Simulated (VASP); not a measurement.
# W: single point with PBE+D3(BJ)

Crystal: W.

```
CELL_PARAMETERS angstrom
-1.58240 1.58240 1.58240
1.58240 -1.58240 1.58240
1.58240 1.58240 -1.58240
ATOMIC_POSITIONS crystal
W 0.00000 0.00000 0.00000
```

* Program: VASP 6.6.1
* Task: single point
* Functional: PBE
* Dispersion: D3(BJ)
* Potentials or basis: VASP PAW PBE potentials, release 64 (W_sv)
* Cutoff: 500 eV
* k mesh: 8 × 8 × 8
* Occupations: gaussian, width 0.1 eV
* Spin: no spin polarisation

* Pressure: -0.7 GPa
* Band gap on the k mesh: zero (bands 7 and 8 overlap by 6.40 eV)
* Dispersion energy per atom: -0.695 eV

Levels at points of the mesh, in eV from the Fermi level:
```csv
k point,band 3,band 4,band 5,band 6,band 7,band 8,band 9,band 10,band 11,band 12
"(0.00, 0.00, 0.00)",-37.52,-37.52,-9.42,-1.01,-1.01,-1.01,2.48,2.48,14.74,14.74
"(0.50, 0.00, 0.00)",-37.94,-37.53,-6.06,-3.35,0.90,2.38,3.36,6.37,11.31,11.71
"(0.50, 0.50, 0.50)",-38.43,-38.43,-5.62,-5.62,5.39,5.39,5.39,8.47,8.47,8.47
```

Wall time 4.6 s on 1 thread of Intel(R) Xeon(R) Processor (Emerald Rapids), with other jobs on the host, peak memory 0.13 GiB.

Caveat: spin-orbit coupling is left out, which moves the levels of the heavy elements.
